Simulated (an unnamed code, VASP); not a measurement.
Two plane-wave programs on Sn2AuO2

Contents of INCAR:

```
SYSTEM = Sn2AuO2
PREC = Accurate ; ENCUT = 520
EDIFF = 1E-7 ; ISMEAR = 0
SIGMA = 0.05 ; LREAL = .FALSE.
LASPH = .TRUE. ; NELM = 150
ALGO = Normal ; ISIF = 2
LWAVE = .FALSE. ; LCHARG = .FALSE.
ISPIN = 2 ; MAGMOM = 0 0 0 0 1
LORBIT = 11 ; LMAXMIX = 4
LDIPOL = .TRUE. ; IDIPOL = 3
DIPOL = 0.5 0.5 0.311 ; GGA = PE
IVDW = 12 ; NBANDS = 38
```

The input KPOINTS:

```
regular mesh
0
G
  7 7 1
  0 0 0
```

File POSCAR:

```
Sn2AuO2
1.0
    3.8201707215      0.0000000000      0.0000000000
    0.0000000000      3.8201707215      0.0000000000
    0.0000000000      0.0000000000     19.3630363687
Sn O Au
2 2 1
Direct
    0.5000000000      0.0000000000      0.2065791709
    0.0000000000      0.5000000000      0.3286176944
    0.0000000000      0.0000000000      0.2675984327
    0.5000000000      0.5000000000      0.2675984327
    0.5000000000      1.0000000000      0.4835520726
```

Input for the unnamed code:

```yaml
crystal:
  lattice:
    - [3.8201707215, 0.0, 0.0]
    - [0.0, 3.8201707215, 0.0]
    - [0.0, 0.0, 19.3630363687]
  atoms:
    - { symbol: Sn, position: [0.5, 0.0, 0.2065791709] }
    - { symbol: O, position: [0.0, 0.0, 0.2675984327] }
    - { symbol: O, position: [0.5, 0.5, 0.2675984327] }
    - { symbol: Sn, position: [0.0, 0.5, 0.3286176944] }
    - { symbol: Au, position: [0.5, 1.0, 0.4835520726], spin: 1.0 }
basis:
  ecutwfc: 420
kpoints:
  mp_grid: { grid: [7, 7, 1] }
hamiltonian:
  xc: pbe
  pseudopotentials: { kind: paw, paw: { folder: soft_1 } }
  dispersion: d3bj
scf:
  occupations: { method: gaussian, width: 0.05 }
output:
  forces: true
  eigenvalues: true
  populations: true
magnetization:
  spin_polarized: true
efield:
  axis: 3
  dipole_correction: true
  ramp_width: 0.04
```

Alike in both runs: task single point; functional PBE; dispersion D3(BJ); k mesh 7 × 7 × 1; occupations gaussian, width 0.05 eV; collinear spin.

```csv
,VASP,unnamed code
version,VASP 6.6.1,unnamed code
potentials or method,"VASP PAW PBE potentials, release 64 (Sn_d, O, Au)","scalar-relativistic, plane waves, PAW"
plane-wave cutoff (eV),520,420
valence electrons in the cell,51,59
```

```csv
,VASP,unnamed code,unnamed code less VASP
gap on the k mesh at the Fermi level (eV),none,none,-
rms of the force components (eV/Å),0.144,0.131,-0.0132
net moment per atom (μB),0.08,0.08,0.000
size of the moment on the site where the two differ most (μB),0.15,0.22,+0.065
```

Site moments also hang on the region over which each program counts them. A gap of «none» marks a metal or a gap that the smearing closes. VASP's potentials hold 51 valence electrons a cell and the unnamed code's 59, so a difference there can come from the potentials and not from the codes.

Neither program's run includes spin-orbit coupling.

Cost of the runs:

|  | unnamed code | VASP |
| --- | --- | --- |
| wall time | 60 s | not given |
| run on | 1 thread | 1 core |
| processor | AMD EPYC 7R43 (Zen 3) | Intel Xeon 8259CL |
| launch command | `dft run input.yaml --threads 1 --pin off --max-ram 3072MiB --backend cpu --events-out ev --progress --plain --runs-dir out` | `mpirun -np 1 vasp_std > vasp.out` |

Each time is that of a single run on a host shared with other jobs, which can slow it. A run may also have computed things that aren't shown. The unnamed code was a development build.
